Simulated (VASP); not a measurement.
# Si12HO24 (a cell with a defect) in VASP: notebook

Runs on Si12HO24 (a cell with a defect). Level: PBE. Tasks: single point.

Everything below comes from runs of VASP 6.6.1. Logs are shortened: lines on timing, memory, paths and dates and some standing lists are left out, and cuts for length are marked.

## 1. The cell of the first run

The cell holds a defect, 37 atoms: a = 7.454 Å, b = 7.454 Å, c = 10.042 Å, α = 70.32°, β = 70.32°, γ = 71.37°.

## 2. Single point, PBE

INCAR reads:

```
ALGO = Normal
EDIFF = 1E-6
ENCUT = 520
GGA = PE
GGA_COMPAT = F
ISIF = 2
ISMEAR = -1
LASPH = T
LCHARG = F
LREAL = Auto
LWAVE = F
NBANDS = 120
NELECT = 194.0
NELM = 120
PREC = Accurate
SIGMA = 0.01
```

KPOINTS reads:

```
k-points
0
Gamma
  1 1 1
```

POSCAR reads:

```
Si12HO24
1.0
   -2.5104095100      4.3481568300      5.5092742100
    5.0208190300      0.0000000000      5.5092742100
    5.0208190300      8.6963136500      0.0000000000
Si O H
12 24 1
Direct
    0.3998006941      0.9126928802      0.0432709647
    0.8925251782      0.4439835377      0.2803597764
   -0.0099269678      0.0081218298      0.2635884704
    0.4978768515      0.4928362247      0.0167403539
    0.0779558849      0.5853717806      0.4544474528
    0.5925641495      0.0615554065      0.2074637851
    0.4242992963      0.9272230125      0.5494496069
    0.9052729313      0.4284593753      0.7882360960
    0.0098558757      0.0007221056      0.7602770982
    0.4955382336      0.5125074342      0.5011130257
    0.0989576185      0.5767348335      0.9482404944
    0.5992720018      0.0892219550      0.7284357036
    0.0446939979      0.4914695488      0.3416875940
    0.5551074263      0.9579504978      0.1036225105
    0.0367414672      0.8228770269      0.3991584800
    0.5584983761      0.2974118255      0.1411703304
    0.1811804544      0.0178622794      0.1255502060
    0.6685836767      0.5503251566      0.3480798234
    0.3030959446      0.5050315564      0.4619082820
    0.8206026484      0.9770223422      0.2118497635
    0.4244863544      0.6747096139      0.0921329187
    0.9220840527      0.2079036304      0.3171333325
    0.4523364022      0.0206602033      0.3716773007
    0.9374056538      0.5312885320      0.1040773413
    0.0662128272      0.4847325214      0.8350185533
    0.5733188135      0.9682107377      0.6121589100
    0.0764365376      0.8110242810      0.8895570305
    0.5719742334      0.3046114684      0.6009209811
    0.1950010510      0.0249117640      0.6179641242
    0.6859662646      0.5197577105      0.8766439906
    0.3179631047      0.4732565431      0.9697629242
    0.8361823558      0.9671880377      0.7161626442
    0.4433736227      0.6921164185      0.5757281942
    0.9496999251      0.1920461126      0.8249490615
    0.4284589179     -0.0190612524      0.8690650699
    0.9282376912      0.5234134148      0.6136233303
    0.6009766275      0.2018185922      0.8302051493
```

Potentials or basis: VASP PAW PBE potentials, release 64 (Si, O, H).

Started as:

```
$ cat potpaw_PBE.64/Si/POTCAR potpaw_PBE.64/O/POTCAR potpaw_PBE.64/H/POTCAR > POTCAR
$ mpirun -np 1 vasp_gam > vasp.out
```

OUTCAR:

```text
EDIFF = 1E-6
   ENCUT = 520
   GGA = PE
   ISIF = 2
   ISMEAR = -1
   LASPH = T
   LREAL = Auto
   NELECT = 194.0
   NELM = 120
   PREC = Accurate

 ion  position               nearest neighbor table
   1  0.400  0.913  0.043-  35 1.61  17 1.63  14 1.64  21 1.64  12 3.04   4 3.06   3 3.14   6 3.14

   2  0.893  0.444  0.280-  18 1.62  24 1.62  22 1.63  13 1.63  10 3.05  11 3.12   5 3.14   3 3.14

   3  0.990  0.008  0.264-  17 1.62  15 1.62  20 1.62  22 1.62   6 3.08   5 3.08   1 3.14   2 3.14

   4  0.498  0.493  0.017-  16 1.62  31 1.62  30 1.63  21 1.63   1 3.06  11 3.10   6 3.13   8 3.14

   5  0.078  0.585  0.454-  19 1.61  15 1.63  36 1.63  13 1.63   3 3.08   8 3.11   2 3.14
   6  0.593  0.062  0.207-  23 1.62  20 1.62  14 1.62  16 1.62   3 3.08   4 3.13   1 3.14
   7  0.424  0.927  0.549-  26 1.59  29 1.64  33 1.65  23 1.65   9 3.10  10 3.14
   8  0.905  0.428  0.788-  34 1.62  30 1.63  36 1.63  25 1.63  11 3.11   5 3.11   9 3.12   4 3.14

   9  0.010  0.001  0.760-  32 1.61  29 1.62  34 1.64  27 1.64  12 3.02  11 3.08   7 3.10   8 3.12

  10  0.496  0.513  0.501-  28 1.58  33 1.63  19 1.63  18 1.65   2 3.05   7 3.14
  11  0.099  0.577  0.948-  27 1.62  31 1.62  25 1.63  24 1.63   9 3.08   4 3.10   8 3.11   2 3.12

  12  0.599  0.089  0.728-  37 1.53  28 1.69  32 1.69  35 1.72  26 1.79   9 3.02   1 3.04
  13  0.045  0.491  0.342-   2 1.63   5 1.63
  14  0.555  0.958  0.104-   6 1.62   1 1.64
  15  0.037  0.823  0.399-   3 1.62   5 1.63
  16  0.558  0.297  0.141-   4 1.62   6 1.62
  17  0.181  0.018  0.126-   3 1.62   1 1.63
  18  0.669  0.550  0.348-   2 1.62  10 1.65
[... 16 lines left out ...]
  35  0.428  0.981  0.869-   1 1.61  12 1.72
  36  0.928  0.523  0.614-   8 1.63   5 1.63
  37  0.601  0.202  0.830-  12 1.53

  LATTYP: Found a base centered monoclinic cell.
 ALAT       =    12.1085520629
 B/A-ratio  =     0.7181959996
 C/A-ratio  =     0.8293013073
 COS(beta)  =    -0.4146506542

  Lattice vectors:

 A1 = (   2.5104095100,  -4.3481568300,  -5.5092742100)
 A2 = (  -5.0208190300,   0.0000000000,  -5.5092742100)
 A3 = (   5.0208190300,   8.6963136500,   0.0000000000)

Analysis of symmetry for initial positions (statically):
=====================================================================
 Subroutine PRICEL returns:
 Original cell was already a primitive cell.

[... 167 lines left out ...]
   EDIFF  = 0.1E-05   stopping-criterion for ELM
   LREAL  =      T    real-space projection
   EDIFFG = 0.1E-04   stopping-criterion for IOM
   NSW    =      0    number of steps for IOM
   IBRION =     -1    ionic relax: 0-MD 1-quasi-New 2-CG
   NFREE  =      0    steps in history (QN), initial steepest desc. (CG)
   ISIF   =      2    stress and relaxation
   ISYM   =      2    0-nonsym 1-usesym 2-fastsym
   POTIM  = 0.5000    time-step for ionic-motion
   TEBEG  =    0.0;   TEEND  =   0.0 temperature during run
   PSTRESS=    0.0 pullay stress
   NELECT =     194.0000    total number of electrons
   NUPDOWN=      -1.0000    fix difference up-down
   EMIN   =  10.00;   EMAX   =-10.00  energy-range for DOS
   EFERMI =   0.00;   METHOD = LEGACY
   ISMEAR =    -1;   SIGMA  =   0.01  broadening in eV -4-tet -1-fermi 0-gaus
   EFERMI_NEDOS =   21; number of points for ismear=-14 and -15
   IALGO  =     38    algorithm
   IMIX   =      4    mixing-type and parameters
     AMIX     =   0.40;   BMIX     =  1.00
     AMIX_MAG =   1.60;   BMIX_MAG =  1.00
  volume/ion in A,a.u.               =      13.00        87.75
  Fermi-wavevector in a.u.,A,eV,Ry     =   1.209476  2.285579 19.903050  1.462833
  Thomas-Fermi vector in A             =   2.345053
   LORBIT       =      0    0 simple, 1 ext, 2 COOP (PROOUT), +10 PAW based schemes
   GGA     = PE    functional components
   LHFCALC =     F    Hartree Fock is set to
   AEXX    =    0.0000 exact exchange contribution
   IVDW    =     0    specifies the selected vdW correction
   LEPSILON=     F    determine dielectric tensor
   LRPA    =     F    only Hartree local field effects (RPA)
 non-spin polarized calculation
  energy-cutoff  :      520.00
  volume of cell :      481.10
 maximum number of plane-waves:      6470
 NGX is ok and might be reduce to    54

 number of electron     194.0000001 magnetization

 Free energy of the ion-electron system (eV)
  ---------------------------------------------------
  ext. energy  EPLUGINS =         0.00000000
  ---------------------------------------------------
  free energy    TOTEN  =      -281.75983138 eV

  energy without entropy =     -281.75983138  energy(sigma->0) =     -281.75983138

 E-fermi :   2.8406     XC(G=0):  -8.9975

 val. band max:        2.5355820488   @ k =   0.0000   0.0000   0.0000
 cond. band min:       6.5081595220   @ k =   0.0000   0.0000   0.0000
 fundamental gap:      3.9725774731
 Fermi energy:         2.8405891474

 k-point     1 :       0.0000    0.0000    0.0000
  band No.  band energies     occupation
      1     -18.7052      2.00000
      2     -18.2771      2.00000
      3     -18.2155      2.00000
      4     -17.9044      2.00000
      5     -17.8013      2.00000
      6     -17.7168      2.00000
[... 101 lines left out ...]
    108       9.8919      0.00000
    109       9.9498      0.00000
 [bands above 109 left out]

------------------------ aborting loop because EDIFF is reached ----------------------------------------

  FORCE on cell =-STRESS in cart. coord.  units (eV):
  Direction    XX          YY          ZZ          XY          YZ          ZX
  --------------------------------------------------------------------------------------
  -------------------------------------------------------------------------------------
  Total        7.7862709     11.3770194     11.2940751     -4.0123094     -3.3466168     -2.9441804
  in kB       25.9302048     37.8882838     37.6120588    -13.3619810    -11.1450602     -9.8048475
  external PRESSURE =      33.8101825 kB  Pullay stress =       0.0000000 kB

 VOLUME and BASIS-vectors are now :
 -----------------------------------------------------------------------------
  energy-cutoff  :      520.00
  volume of cell :      481.10
      direct lattice vectors                 reciprocal lattice vectors
    -2.510409510  4.348156830  5.509274210    -0.099585346  0.057495626  0.090756056
     5.020819030  0.000000000  5.509274210     0.099585346 -0.057495626  0.090756056
     5.020819030  8.696313650  0.000000000     0.049792673  0.086243439 -0.045378028

 POSITION                                       TOTAL-FORCE (eV/Angst)
 -----------------------------------------------------------------------------------
      3.79606      2.11469      7.23089         0.021263      0.030196     -0.014987
      1.39619      6.31894      7.36319        -0.003905     -0.002563      0.006357
     -1.12128      6.59724      5.49933         0.015602      0.008738     -0.003211
      1.30862      2.31043      5.45811        -0.004793      0.007802      0.000807
      5.02504      4.29098      3.65445        -0.013261     -0.005799     -0.001248
     -0.13688      4.38073      3.60372        -0.015368     -0.009601      0.009028
[... 29 lines left out ...]
      3.37860      9.37238      7.99754        -0.008456      0.006703      0.005581
      3.67291      9.83286      4.42282        -0.015689     -0.002249     -0.003691
 -----------------------------------------------------------------------------------
    total drift:                                0.005175     -0.005551     -0.007937

  FREE ENERGIE OF THE ION-ELECTRON SYSTEM (eV)
  ---------------------------------------------------
  free  energy   TOTEN  =      -281.7598313839 eV

  energy  without entropy=     -281.7598313839  energy(sigma->0) =     -281.75983138
```

OSZICAR:

```text
N       E                     dE             d eps       ncg     rms          rms(c)
DAV:   1     0.180097629491E+04    0.18010E+04   -0.11703E+05   248   0.158E+03
DAV:   2    -0.172414260015E+03   -0.19734E+04   -0.19206E+04   312   0.382E+02
DAV:   3    -0.318237995533E+03   -0.14582E+03   -0.14516E+03   272   0.113E+02
DAV:   4    -0.321064607595E+03   -0.28266E+01   -0.28170E+01   296   0.169E+01
DAV:   5    -0.321118941168E+03   -0.54334E-01   -0.54268E-01   288   0.228E+00    0.497E+01
DAV:   6    -0.281793651726E+03    0.39325E+02   -0.17095E+02   272   0.363E+01    0.230E+01
DAV:   7    -0.281775026010E+03    0.18626E-01   -0.46976E+00   296   0.594E+00    0.871E+00
DAV:   8    -0.281714621448E+03    0.60405E-01   -0.33991E-01   272   0.216E+00    0.339E+00
DAV:   9    -0.281751048971E+03   -0.36428E-01   -0.13235E-01   288   0.165E+00    0.608E-01
DAV:  10    -0.281758627625E+03   -0.75787E-02   -0.30722E-02   288   0.600E-01    0.385E-01
DAV:  11    -0.281758872751E+03   -0.24513E-03   -0.23786E-03   288   0.166E-01    0.259E-01
DAV:  12    -0.281759787197E+03   -0.91445E-03   -0.22269E-03   280   0.154E-01    0.588E-02
DAV:  13    -0.281759830779E+03   -0.43582E-04   -0.28099E-04   312   0.827E-02    0.402E-02
DAV:  14    -0.281759836030E+03   -0.52503E-05   -0.23859E-04   312   0.746E-02    0.272E-02
DAV:  15    -0.281759832615E+03    0.34140E-05   -0.49346E-05   288   0.265E-02    0.187E-02
DAV:  16    -0.281759831472E+03    0.11435E-05   -0.11904E-05   288   0.135E-02    0.778E-03
DAV:  17    -0.281759831384E+03    0.88035E-07   -0.18348E-06   192   0.821E-03
   1 F= -.28175983E+03 E0= -.28175983E+03  d E =-.356742E-13
```

It took 1.7 min on 1 thread of Intel Xeon 8481C, shared host; peak memory 0.51 GiB.

What came out:

```
Free energy   : -281.7598 eV
Largest force : 0.067 eV/Å
```

Forces on the atoms (eV/Å):
```
Si   0.021  0.030 -0.015
Si  -0.004 -0.003  0.006
Si   0.016  0.009 -0.003
Si  -0.005  0.008  0.001
Si  -0.013 -0.006 -0.001
Si  -0.015 -0.010  0.009
Si  -0.011 -0.058 -0.032
Si   0.015 -0.023  0.001
Si   0.014  0.031  0.020
Si  -0.002 -0.022 -0.014
Si  -0.018  0.009 -0.012
Si  -0.011 -0.020  0.022
O    0.013 -0.007 -0.006
O    0.013 -0.005 -0.013
O   -0.012 -0.003  0.000
O   -0.014 -0.008 -0.002
O   -0.011  0.009  0.002
O    0.018  0.014 -0.008
O    0.010  0.021  0.017
O    0.012  0.010  0.002
O    0.008 -0.010  0.002
O   -0.008 -0.016  0.005
O   -0.001  0.031 -0.009
O   -0.016  0.004  0.011
O    0.021  0.000  0.000
O    0.021  0.045  0.033
O   -0.001 -0.014  0.007
O   -0.010  0.019 -0.017
O   -0.003  0.011  0.000
O   -0.006  0.013 -0.007
O    0.020  0.001  0.003
O    0.007 -0.011 -0.020
O    0.007 -0.011  0.010
O   -0.015 -0.010 -0.001
O   -0.018 -0.031  0.008
O   -0.008  0.007  0.006
H   -0.016 -0.002 -0.004
```

Caveat: the k points lie up to 0.92 Å⁻¹ apart, too coarse for converged energies, forces and pressures; the cell carries a net charge on a neutralising background, which shifts energy and pressure; the cell is charged against a uniform background, so pressure and absolute levels hang on convention.

[end of part 1 of 3]
